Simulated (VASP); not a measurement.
# Co (P6_3/mmc) in VASP: a series of runs, part 2 of 3

VASP 6.6.1. Earlier steps stand in the parts before.

## Step 4: Single point, LDA (8.34 Å³/atom)

This run uses another cell than the first one, of 8.34 Å³/atom.

The input, INCAR:

```
SYSTEM = Co
  PREC = Accurate
  ENCUT = 520
  EDIFF = 1E-7
  ISMEAR = 0
  SIGMA = 0.15
  LREAL = .FALSE.
  LASPH = .TRUE.
  NELM = 100
  ALGO = Fast
  ISIF = 2
  LWAVE = .FALSE.
  LCHARG = .FALSE.
  GGA = CA
  NBANDS = 16
```

The input, KPOINTS:

```
Automatic mesh
0
G
  24 24 12
  0 0 0
```

The input, POSCAR:

```
Co
1.0
    2.2855303783      0.0000000000      0.0000000000
   -1.1427651891      1.9793273687      0.0000000000
    0.0000000000      0.0000000000      3.6867130953
Co
2
Direct
    0.6666666667      0.3333333333      0.2500000000
    0.3333333333      0.6666666667      0.7500000000
```

Potentials or basis: VASP PAW LDA potentials, release 64 (Co).

The run is started by

```bash
cat potpaw_LDA.64/Co/POTCAR > POTCAR
mpirun -np 1 vasp_std > vasp.out
```

OUTCAR:

```text
SYSTEM = Co
   PREC = Accurate
   ENCUT = 520
   EDIFF = 1E-7
   ISMEAR = 0
   LREAL = .FALSE.
   LASPH = .TRUE.
   NELM = 100
   ISIF = 2
   GGA = CA

 ion  position               nearest neighbor table
   1  0.667  0.333  0.250-   2 2.27   2 2.27   2 2.27   2 2.27   2 2.27   2 2.27
   2  0.333  0.667  0.750-   1 2.27   1 2.27   1 2.27   1 2.27   1 2.27   1 2.27

  LATTYP: Found a hexagonal cell.
 ALAT       =     2.2855303783
 C/A-ratio  =     1.6130667657

  Lattice vectors:

 A1 = (   2.2855303783,   0.0000000000,   0.0000000000)
 A2 = (  -1.1427651891,   1.9793273687,   0.0000000000)
 A3 = (   0.0000000000,   0.0000000000,   3.6867130953)

Analysis of symmetry for initial positions (statically):
=====================================================================
 Subroutine PRICEL returns:
 Original cell was already a primitive cell.

 Routine SETGRP: Setting up the symmetry group for a
 hexagonal supercell.

 Subroutine GETGRP returns: Found 24 space group operations
 (whereof 12 operations were pure point group operations)
 out of a pool of 24 trial point group operations.

The static configuration has the point symmetry D_3d.
 The point group associated with its full space group is D_6h.

Analysis of symmetry for dynamics (positions and initial velocities):
=====================================================================
 Subroutine PRICEL returns:
 Original cell was already a primitive cell.

 Routine SETGRP: Setting up the symmetry group for a
 hexagonal supercell.

 Subroutine GETGRP returns: Found 24 space group operations
 (whereof 12 operations were pure point group operations)
 out of a pool of 24 trial point group operations.

The dynamic configuration has the point symmetry D_3d.
 The point group associated with its full space group is D_6h.

 Subroutine INISYM returns: Found 24 space group operations
 (whereof 12 operations are pure point group operations),
[... 115 lines left out ...]
     AMIX     =   0.40;   BMIX     =  1.00
     AMIX_MAG =   1.60;   BMIX_MAG =  1.00
  volume/ion in A,a.u.               =       8.34        56.27
  Fermi-wavevector in a.u.,A,eV,Ry     =   1.679259  3.173339 38.367214  2.819911
  Thomas-Fermi vector in A             =   2.763203
   LORBIT       =      0    0 simple, 1 ext, 2 COOP (PROOUT), +10 PAW based schemes
   GGA     = CA    functional components
   LHFCALC =     F    Hartree Fock is set to
   AEXX    =    0.0000 exact exchange contribution
   IVDW    =     0    specifies the selected vdW correction
   LEPSILON=     F    determine dielectric tensor
   LRPA    =     F    only Hartree local field effects (RPA)
 non-spin polarized calculation
 RMM-DIIS sequential band-by-band and
 Gauss-broadening in eV      SIGMA  =   0.15
  energy-cutoff  :      520.00
  volume of cell :       16.68
 maximum number of plane-waves:       470
 NGX is ok and might be reduce to    18
   NGX =  9   NGY =  9   NGZ = 13

 number of electron      17.9999990 magnetization

 Free energy of the ion-electron system (eV)
  ---------------------------------------------------
  ext. energy  EPLUGINS =         0.00000000
  ---------------------------------------------------
  free energy    TOTEN  =       -15.69261191 eV

  energy without entropy =      -15.64782799  energy(sigma->0) =      -15.67021995

 E-fermi :  14.4685     XC(G=0): -15.3676

 val. band max:       14.4684120241   @ k =   0.1250  -0.0000   0.3333
 cond. band min:      14.4685925696   @ k =   0.3750   0.0000   0.3333
 fundamental gap:      0.0001805455
 Fermi energy:        14.4684899422

 k-point     1 :       0.0000    0.0000    0.0000
  band No.  band energies     occupation
      1       3.8224      2.00000
      2       8.0356      2.00000
      3      11.7877      2.00000
      4      11.8189      2.00000
      5      11.8189      2.00000
      6      12.3359      2.00000
[... 433 lines left out ...]
      3       8.8550      2.00000
      4      11.4926      2.00000
      5      11.5435      2.00000
      6      11.8828      2.00000
[... 8 lines left out ...]
     15      30.2178      0.00000
     16      31.4149      0.00000

 [... further k-points ...]

------------------------ aborting loop because EDIFF is reached ----------------------------------------

  FORCE on cell =-STRESS in cart. coord.  units (eV):
  Direction    XX          YY          ZZ          XY          YZ          ZX
  --------------------------------------------------------------------------------------
  -------------------------------------------------------------------------------------
  Total        6.2987343      6.2987343      6.3907042      0.0000000     -0.0000000      0.0000000
  in kB      605.0899012    605.0899012    613.9250147      0.0000000     -0.0000000      0.0000000
  external PRESSURE =     608.0349390 kB  Pullay stress =       0.0000000 kB

 VOLUME and BASIS-vectors are now :
 -----------------------------------------------------------------------------
  energy-cutoff  :      520.00
  volume of cell :       16.68
      direct lattice vectors                 reciprocal lattice vectors
     2.285530378  0.000000000  0.000000000     0.437535204  0.252611068  0.000000000
    -1.142765189  1.979327369  0.000000000     0.000000000  0.505222135  0.000000000
     0.000000000  0.000000000  3.686713095     0.000000000  0.000000000  0.271244324

 POSITION                                       TOTAL-FORCE (eV/Angst)
 -----------------------------------------------------------------------------------
      1.14277      0.65978      0.92168        -0.000000      0.000000      0.000000
     -0.00000      1.31955      2.76503         0.000000     -0.000000      0.000000
 -----------------------------------------------------------------------------------
    total drift:                                0.000000     -0.000000     -0.000000

  FREE ENERGIE OF THE ION-ELECTRON SYSTEM (eV)
  ---------------------------------------------------
  free  energy   TOTEN  =       -15.6926119117 eV

  energy  without entropy=      -15.6478279888  energy(sigma->0) =      -15.67021995
```

stdout:

```text
POSCAR found type information on POSCAR Co
 POSCAR found :  1 types and       2 ions
 scaLAPACK will be used
 LDA part: xc-table for (Slater(with rela. corr.)+CA(PZ))
 , standard interpolation
 POSCAR, INCAR and KPOINTS ok, starting setup
 FFT: planning ... GRIDC
 FFT: planning ... GRID_SOFT
 FFT: planning ... GRID
 WAVECAR not read
 entering main loop
WARNING in EDDRMM: call to ZHEGV failed, returncode =   6  3     15
WARNING in EDDRMM: call to ZHEGV failed, returncode =   8  4     15
WARNING in EDDRMM: call to ZHEGV failed, returncode =   8  4     16
WARNING in EDDRMM: call to ZHEGV failed, returncode =   6  3     13
WARNING in EDDRMM: call to ZHEGV failed, returncode =   6  3     14
 num prob  num prob  num prob  num prob WARNING in EDDRMM: call to ZHEGV failed, returncode =   6  3     15
 num prob  num prob WARNING in EDDRMM: call to ZHEGV failed, returncode =   6  3     16
 num prob  num prob WARNING in EDDRMM: call to ZHEGV failed, returncode =   8  4     15
 num prob WARNING in EDDRMM: call to ZHEGV failed, returncode =   6  3     16
WARNING in EDDRMM: call to ZHEGV failed, returncode =   8  4     15
```

It took 87 s on 1 thread of Intel Xeon Platinum 8488C (Sapphire Rapids), shared host; peak memory 0.2 GiB.

What came out:

| Property | Result |
| --- | --- |
| Free energy | -15.6926 eV |
| Pressure | 60.8 GPa |
| Band gap on the k mesh | zero (bands 9 and 10 overlap by 2.13 eV) |

Levels at points of the mesh, in eV from the Fermi level:
```
           k point  band 5  band 6  band 7  band 8  band 9  band 10  band 11  band 12  band 13  band 14
(0.00, 0.00, 0.00)   -2.65   -2.13   -2.13   -1.60   -1.60    -0.23     0.12     0.12     9.35    23.92
(0.50, 0.00, 0.00)   -2.89   -2.58   -2.05    0.34    0.51     0.58     2.54     5.11    12.13    13.09
(0.00, 0.00, 0.50)   -2.75   -2.75   -2.75   -2.75   -0.34    -0.34    -0.34    -0.34    18.39    18.39
(0.50, 0.00, 0.50)   -1.43   -1.43   -0.52   -0.52    0.49     0.49     2.29     2.29    10.22    10.22
```

Caveat: the cell stands under pressure; the run has no spin polarisation. Spin polarisation is off, so any magnetic state and its effect on volume and gap are missing.

(Continued in part 3 of 3.)
